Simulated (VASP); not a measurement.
# LaNb2F3 (P-3m1) in VASP: further runs

LaNb2F3 is run at these levels: PBE; tasks: relaxation of cell and atoms, single point.

Everything below comes from runs of VASP 6.6.1. Logs are shortened: lines on timing, memory, paths and dates and some standing lists are left out, and cuts for length are marked.

## 1. The cell of the first run

It takes space group P-3m1 (No. 164, trigonal). The conventional cell has a = 3.596 Å, b = 3.596 Å, c = 8.712 Å, α = 90.00°, β = 90.00°, γ = 120.00°. Within 3.3 Å of La (site symmetry -3m) lie 6 F at 2.52 Å. Nb (site symmetry 3m) has 6 F at 2.49 to 2.59 Å within 3.3 Å. Within 3.3 Å of F (site symmetry 3m) lie 3 La at 2.52 Å and 3 Nb at 2.59 Å. F (site symmetry -3m) has 6 Nb at 2.49 Å within 3.3 Å.

The cell was generated, and may not be a known phase.

## 2. Relaxation of cell and atoms, PBE

INCAR reads:

```
SYSTEM = LaNb2F3
PREC = Accurate ; ENCUT = 600
EDIFF = 1E-7 ; ISMEAR = 0
SIGMA = 0.1 ; LREAL = .False.
LASPH = .True. ; NELM = 60
ALGO = Normal ; ISIF = 3
LWAVE = .False. ; LCHARG = .False.
GGA = PE ; IBRION = 2
NSW = 90 ; EDIFFG = -0.04
```

KPOINTS reads:

```
regular mesh
0
Gamma
  6 6 2
  0 0 0
```

POSCAR reads:

```
LaNb2F3
1.0
    3.5964248200      0.0000000000      0.0000000000
   -1.7982124100      3.1145952600      0.0000000000
    0.0000000000      0.0000000000      8.7115072300
La Nb F
1 2 3
Direct
    0.0000000000      0.0000000000      0.0000000000
    0.3333333300      0.6666666700      0.6584866600
    0.6666666700      0.3333333300      0.3415133400
    0.3333333300      0.6666666700      0.1643901200
    0.6666666700      0.3333333300      0.8356098800
    0.0000000000      0.0000000000      0.5000000000
```

Potentials or basis: VASP PAW PBE potentials, release 64 (La, Nb_sv, F).

The run is started by

```console
cat potpaw_PBE.64/La/POTCAR potpaw_PBE.64/Nb_sv/POTCAR potpaw_PBE.64/F/POTCAR > POTCAR
mpirun -np 1 vasp_std > vasp.out
```

OUTCAR:

```text
SYSTEM = LaNb2F3
   PREC = Accurate
   ENCUT = 600
   EDIFF = 1E-7
   ISMEAR = 0
   LREAL = .False.
   LASPH = .True.
   NELM = 60
   ISIF = 3
   GGA = PE
   IBRION = 2
   NSW = 90
   EDIFFG = -0.04

 ion  position               nearest neighbor table
   1  0.000  0.000  0.000-   4 2.52   5 2.52   5 2.52   4 2.52   5 2.52   4 2.52
   2  0.333  0.667  0.658-
   3  0.667  0.333  0.342-
   4  0.333  0.667  0.164-   1 2.52   1 2.52   1 2.52
   5  0.667  0.333  0.836-   1 2.52   1 2.52   1 2.52
   6  0.000  0.000  0.500-

  LATTYP: Found a hexagonal cell.
 ALAT       =     3.5964248200
 C/A-ratio  =     2.4222686879

  Lattice vectors:

 A1 = (   3.5964248200,   0.0000000000,   0.0000000000)
 A2 = (  -1.7982124100,   3.1145952600,   0.0000000000)
 A3 = (   0.0000000000,   0.0000000000,   8.7115072300)

Analysis of symmetry for initial positions (statically):
=====================================================================
 Subroutine PRICEL returns:
 Original cell was already a primitive cell.

 Routine SETGRP: Setting up the symmetry group for a
 hexagonal supercell.

 Subroutine GETGRP returns: Found 12 space group operations
 (whereof 12 operations were pure point group operations)
 out of a pool of 24 trial point group operations.

The static configuration has the point symmetry D_3d.

Analysis of symmetry for dynamics (positions and initial velocities):
=====================================================================
 Subroutine PRICEL returns:
 Original cell was already a primitive cell.

 Routine SETGRP: Setting up the symmetry group for a
 hexagonal supercell.

 Subroutine GETGRP returns: Found 12 space group operations
 (whereof 12 operations were pure point group operations)
 out of a pool of 24 trial point group operations.

The dynamic configuration has the point symmetry D_3d.

 Subroutine INISYM returns: Found 12 space group operations
 (whereof 12 operations are pure point group operations),
 and found     1 'primitive' translations

----------------------------------------------------------------------------------------

                                     Primitive cell

  volume of cell :      97.5811

  direct lattice vectors                    reciprocal lattice vectors
     3.596424820  0.000000000  0.000000000     0.278053915  0.160534502  0.000000000
    -1.798212410  3.114595260  0.000000000     0.000000000  0.321069005  0.000000000
     0.000000000  0.000000000  8.711507230     0.000000000  0.000000000  0.114790699

  length of vectors
     3.596424820  3.596424823  8.711507230     0.321069005  0.321069005  0.114790699

  position of ions in fractional coordinates (direct lattice)
     0.000000000  0.000000000  0.000000000
     0.333333330  0.666666670  0.658486660
     0.666666670  0.333333330  0.341513340
     0.333333330  0.666666670  0.164390120
     0.666666670  0.333333330  0.835609880
     0.000000000  0.000000000  0.500000000

  ion indices of the primitive-cell ions
   primitive index   ion index
                 1           1
                 2           2
                 3           3
                 4           4
                 5           5
                 6           6

----------------------------------------------------------------------------------------

 KPOINTS: regular mesh

Automatic generation of k-mesh.
 Grid dimensions read from file:
 generate k-points for:    6    6    2

 Generating k-lattice:

  Cartesian coordinates                     Fractional coordinates (reciprocal lattice)
     0.046342319  0.026755750  0.000000000     0.166666667  0.000000000  0.000000000
     0.000000000  0.053511501  0.000000000     0.000000000  0.166666667  0.000000000
     0.000000000  0.000000000  0.057395349     0.000000000  0.000000000  0.500000000

  Length of vectors
     0.053511501  0.053511501  0.057395349

  Shift w.r.t. Gamma in fractional coordinates (k-lattice)
     0.000000000  0.000000000  0.000000000

 Subroutine IBZKPT returns following result:
 ===========================================

 Found     14 irreducible k-points:

 Following reciprocal coordinates:
            Coordinates               Weight
  0.000000  0.000000  0.000000      1.000000
  0.166667  0.000000  0.000000      6.000000
  0.333333  0.000000  0.000000      6.000000
  0.500000  0.000000  0.000000      3.000000
  0.166667  0.166667  0.000000      6.000000
  0.333333  0.166667  0.000000     12.000000
  0.333333  0.333333  0.000000      2.000000
  0.000000  0.000000  0.500000      1.000000
  0.166667  0.000000  0.500000      6.000000
  0.333333  0.000000  0.500000      6.000000
  0.500000  0.000000  0.500000      3.000000
  0.166667  0.166667  0.500000      6.000000
  0.333333  0.166667  0.500000     12.000000
  0.333333  0.333333  0.500000      2.000000
   k-points           NKPTS =     14   k-points in BZ     NKDIM =     14   number of bands    NBANDS=     34
   number of dos      NEDOS =    301   number of ions     NIONS =      6
   total plane-waves  NPLWV =  63000
   dimension x,y,z NGX =    30 NGY =   30 NGZ =   70
   dimension x,y,z NGXF=    60 NGYF=   60 NGZF=  140
   ions per type =               1   2   3
   NGX,Y,Z   is equivalent  to a cutoff of  13.87, 13.87, 13.36 a.u.
   NGXF,Y,Z  is equivalent  to a cutoff of  27.74, 27.74, 26.72 a.u.
 SYSTEM =  LaNb2F3
   PREC   = accura    normal or accurate (medium, high low for compatibility)
   ISTART =      0    job   : 0-new  1-cont  2-samecut
   ICHARG =      2    charge: 1-file 2-atom 10-const
   ISPIN  =      1    spin polarized calculation?
   LNONCOLLINEAR =      F non collinear calculations
   LSORBIT =      F    spin-orbit coupling
   LASPH  =      T    aspherical Exc in radial PAW
   ENCUT  =  600.0 eV  44.10 Ry    6.64 a.u.   7.18  7.18 17.40*2*pi/ulx,y,z
   NELM   =     60;   NELMIN=  2; NELMDL= -5     # of ELM steps
   EDIFF  = 0.1E-06   stopping-criterion for ELM
   LREAL  =      F    real-space projection
   EDIFFG = -.4E-01   stopping-criterion for IOM
   NSW    =     90    number of steps for IOM
   IBRION =      2    ionic relax: 0-MD 1-quasi-New 2-CG
   NFREE  =      1    steps in history (QN), initial steepest desc. (CG)
   ISIF   =      3    stress and relaxation
   ISYM   =      2    0-nonsym 1-usesym 2-fastsym
   POTIM  = 0.5000    time-step for ionic-motion
   TEBEG  =    0.0;   TEEND  =   0.0 temperature during run
   PSTRESS=    0.0 pullay stress
   NELECT =      58.0000    total number of electrons
   NUPDOWN=      -1.0000    fix difference up-down
   EMIN   =  10.00;   EMAX   =-10.00  energy-range for DOS
   EFERMI =   0.00;   METHOD = LEGACY
   ISMEAR =     0;   SIGMA  =   0.10  broadening in eV -4-tet -1-fermi 0-gaus
   EFERMI_NEDOS =   21; number of points for ismear=-14 and -15
   IALGO  =     38    algorithm
   IMIX   =      4    mixing-type and parameters
     AMIX     =   0.40;   BMIX     =  1.00
     AMIX_MAG =   1.60;   BMIX_MAG =  1.00
  volume/ion in A,a.u.               =      16.26       109.75
  Fermi-wavevector in a.u.,A,eV,Ry     =   1.376456  2.601124 25.778005  1.894630
  Thomas-Fermi vector in A             =   2.501699
   LORBIT       =      0    0 simple, 1 ext, 2 COOP (PROOUT), +10 PAW based schemes
   GGA     = PE    functional components
   LHFCALC =     F    Hartree Fock is set to
   AEXX    =    0.0000 exact exchange contribution
   IVDW    =     0    specifies the selected vdW correction
   LEPSILON=     F    determine dielectric tensor
   LRPA    =     F    only Hartree local field effects (RPA)
 conjugate gradient relaxation of ions
 non-spin polarized calculation
 Gauss-broadening in eV      SIGMA  =   0.10
  energy-cutoff  :      600.00
  volume of cell :       97.58
 maximum number of plane-waves:      3280
 NGX is ok and might be reduce to    30

--------------------------------------- Ionic step        1  -------------------------------------------

 number of electron      57.9999978 magnetization

 Free energy of the ion-electron system (eV)
  ---------------------------------------------------
  ext. energy  EPLUGINS =         0.00000000
  ---------------------------------------------------
  free energy    TOTEN  =       -36.00769049 eV

  energy without entropy =      -35.97579754  energy(sigma->0) =      -35.99174401

------------------------ aborting loop because EDIFF is reached ----------------------------------------

  FORCE on cell =-STRESS in cart. coord.  units (eV):
  Direction    XX          YY          ZZ          XY          YZ          ZX
  --------------------------------------------------------------------------------------
  -------------------------------------------------------------------------------------
  Total       -1.4491516     -1.4491516     -3.7153225      0.0000000      0.0000000      0.0000000
  in kB      -23.7935096    -23.7935097    -61.0015957      0.0000000      0.0000000      0.0000000
  external PRESSURE =     -36.1962050 kB  Pullay stress =       0.0000000 kB
[... 101 lines left out ...]
  FREE ENERGIE OF THE ION-ELECTRON SYSTEM (eV)
  ---------------------------------------------------
  free  energy   TOTEN  =       -36.1171031791 eV

  energy  without entropy=      -36.0710812952  energy(sigma->0) =      -36.09409224

 E-fermi :  10.8523     XC(G=0): -11.6059

 val. band max:       10.8443618362   @ k =   0.3333   0.3333   0.5000
 cond. band min:      10.9304476577   @ k =   0.1667   0.1667   0.0000
 fundamental gap:      0.0860858215
 Fermi energy:        10.8522670497

 k-point     1 :       0.0000    0.0000    0.0000
  band No.  band energies     occupation
      1     -44.7517      2.00000
      2     -44.5468      2.00000
      3     -22.5999      2.00000
      4     -21.0035      2.00000
      5     -21.0035      2.00000
      6     -20.9700      2.00000
[... 507 lines left out ...]
     33      11.5033      0.00000
     34      12.4966      0.00000

 E-fermi :   7.2577     XC(G=0): -10.1214

 val. band max:        7.2432168378   @ k =   0.5000   0.0000   0.0000
 cond. band min:       7.3123529033   @ k =   0.3333   0.3333   0.5000
 fundamental gap:      0.0691360654
 Fermi energy:         7.2576972144

 k-point     1 :       0.0000    0.0000    0.0000
  band No.  band energies     occupation
      1     -47.9788      2.00000
      2     -47.7190      2.00000
      3     -26.4855      2.00000
      4     -24.2535      2.00000
      5     -24.2535      2.00000
      6     -24.0666      2.00000
[... 507 lines left out ...]
     33       7.8754      0.00000
     34       8.8081      0.00000

[... ionic steps 4 to 51 ...]

--------------------------------------- Ionic step       52  -------------------------------------------

 number of electron      58.0000009 magnetization

------------------------ aborting loop because EDIFF is reached ----------------------------------------

  FORCE on cell =-STRESS in cart. coord.  units (eV):
  Direction    XX          YY          ZZ          XY          YZ          ZX
  --------------------------------------------------------------------------------------
  -------------------------------------------------------------------------------------
  Total       -0.0249238     -0.0249238      0.0913911     -0.0000000     -0.0000000      0.0000000
  in kB       -0.3371740     -0.3371740      1.2363572     -0.0000000     -0.0000000      0.0000000
  external PRESSURE =       0.1873364 kB  Pullay stress =       0.0000000 kB
[... 65 lines left out ...]
  energy  without entropy=      -39.2297758316  energy(sigma->0) =      -39.24160111

--------------------------------------- Ionic step       54  -------------------------------------------

 number of electron      58.0000009 magnetization

 Free energy of the ion-electron system (eV)
  ---------------------------------------------------
  ext. energy  EPLUGINS =         0.00000000
  ---------------------------------------------------
  free energy    TOTEN  =       -39.25416359 eV

  energy without entropy =      -39.23051909  energy(sigma->0) =      -39.24234134

 E-fermi :   6.8131     XC(G=0):  -9.8690

 val. band max:        6.7864526187   @ k =   0.5000   0.0000   0.0000
 cond. band min:       6.8920619246   @ k =   0.3333   0.3333   0.5000
 fundamental gap:      0.1056093059
 Fermi energy:         6.8130779544

 k-point     1 :       0.0000    0.0000    0.0000
  band No.  band energies     occupation
      1     -48.4423      2.00000
      2     -48.2042      2.00000
      3     -27.1612      2.00000
      4     -24.7025      2.00000
      5     -24.7024      2.00000
      6     -24.5160      2.00000
[... 540 lines left out ...]
  FREE ENERGIE OF THE ION-ELECTRON SYSTEM (eV)
  ---------------------------------------------------
  free  energy   TOTEN  =       -39.2541635879 eV

  energy  without entropy=      -39.2305190924  energy(sigma->0) =      -39.24234134

 reached required accuracy - stopping structural energy minimisation
```

Run time: 50 min. Hardware: 1 thread of Intel Xeon Platinum 8559C (Emerald Rapids), shared host; peak memory 0.3 GiB.

Results:

- Free energy: -39.2542 eV
- Relaxed volume: 19.72 Å³/atom
- Relaxed cell: a = 4.001 Å, b = 4.001 Å, c = 8.535 Å, α = 90.00°, β = 90.00°, γ = 120.00°
- Space group after relaxing (to 0.1 Å): P-3m1 (No. 164)
- Energy gained by relaxing: 541.1 meV/atom
- Ionic steps: 54
- Pressure after relaxing: -0.1 GPa
- Largest force after relaxing: 0.040 eV/Å
- Band gap on the k mesh: zero (bands 29 and 30 overlap by 0.36 eV)

Forces in eV/Å, atoms in the order of the input:
```
La   0.000  0.000  0.000
Nb   0.000  0.000  0.040
Nb   0.000  0.000 -0.040
F    0.000  0.000  0.029
F    0.000  0.000 -0.029
F    0.000  0.000  0.000
```

Stress tensor (GPa, compression positive):
```
-0.26  0.00  0.00
 0.00 -0.26  0.00
 0.00  0.00  0.15
```

The path:
| step | energy change (eV) | largest force (eV/Å) | pressure (GPa) | volume (Å³) |
| --- | --- | --- | --- | --- |
| 1 | 0.0000 | 0.5236 | -3.62 | 97.58 |
| 3 | -0.1094 | 0.8266 | 3.37 | 90.87 |
| 5 | -0.4884 | 1.4423 | 8.88 | 87.08 |
| 7 | -0.6844 | 0.9728 | 15.31 | 83.57 |
| 9 | -0.7286 | 0.7101 | 16.86 | 82.97 |
| 11 | -0.8331 | 0.8590 | 19.45 | 82.75 |
| 13 | -0.9686 | 0.3680 | 16.84 | 83.80 |
| 15 | -1.4957 | 0.2765 | 3.26 | 92.80 |
| 17 | -1.5222 | 0.4275 | 0.31 | 95.65 |
| 19 | -1.5504 | 0.4485 | 0.40 | 96.16 |
| 21 | -1.6767 | 0.7082 | 0.89 | 98.43 |
| 23 | -1.9490 | 2.4434 | 5.20 | 107.36 |
| 25 | -1.9982 | 1.6289 | 3.84 | 105.38 |
| 27 | -2.0280 | 1.7267 | 3.70 | 106.35 |
| 29 | -2.1162 | 2.2008 | 3.36 | 110.75 |
| 31 | -2.2304 | 2.5319 | 2.18 | 119.19 |
| 33 | -2.5193 | 0.9361 | -6.48 | 143.16 |
| 35 | -2.7186 | 0.9135 | -3.42 | 133.55 |
| 37 | -2.5460 | 0.9944 | 7.32 | 121.52 |
| 39 | -3.0609 | 0.2012 | -0.50 | 128.03 |
| 41 | -3.1595 | 0.4393 | -2.04 | 126.29 |
| 43 | -3.1691 | 0.3234 | 3.75 | 112.47 |
| 45 | -3.2330 | 0.1647 | 0.73 | 118.89 |
| 47 | -3.2430 | 0.0930 | -0.27 | 118.93 |
| 49 | -3.2440 | 0.0947 | -0.04 | 118.67 |
| 51 | -3.2444 | 0.0914 | 0.17 | 118.38 |
| 53 | -3.2457 | 0.0412 | -0.20 | 118.51 |
| 54 | -3.2465 | 0.0395 | -0.12 | 118.32 |

Final structure:
```xyz
6
Lattice="4.0008 0.0000 0.0000 -2.0004 3.4648 0.0000 0.0000 0.0000 8.5353" Properties=species:S:1:pos:R:3 pbc="T T T"
La   -2.0004    3.4648    0.0000
Nb    0.0000    2.3099    5.0161
Nb    2.0004    1.1549    3.5192
F     0.0000    2.3099    0.5540
F     2.0004    1.1549    7.9813
F    -2.0004    3.4648    4.2677
```

Levels at points of the mesh, in eV from the Fermi level:
```
           k point  band 25  band 26  band 27  band 28  band 29  band 30  band 31  band 32  band 33  band 34
(0.00, 0.00, 0.00)    -2.87    -1.64    -1.64    -0.95     0.20     0.74     0.74     0.81     1.22     1.22
(0.50, 0.00, 0.00)    -1.74    -1.01    -0.98    -0.91    -0.15    -0.03     0.61     0.97     1.17     1.20
(0.00, 0.00, 0.50)    -2.44    -1.63    -1.63    -1.16    -0.93     0.74     0.74     1.18     1.22     1.22
(0.50, 0.00, 0.50)    -1.70    -1.03    -0.99    -0.74    -0.49     0.30     0.64     0.99     1.15     1.17
```

Caveat: the k points lie up to 0.37 Å⁻¹ apart in the final cell; the volume moved by over 15 % at a fixed basis, so the end points are rough; spin-orbit coupling is left out, which moves the levels of the heavy elements.

(Part 1 of 2 ends here.)

The gap in the log of VASP goes by the Fermi energy; the results here count the filled bands.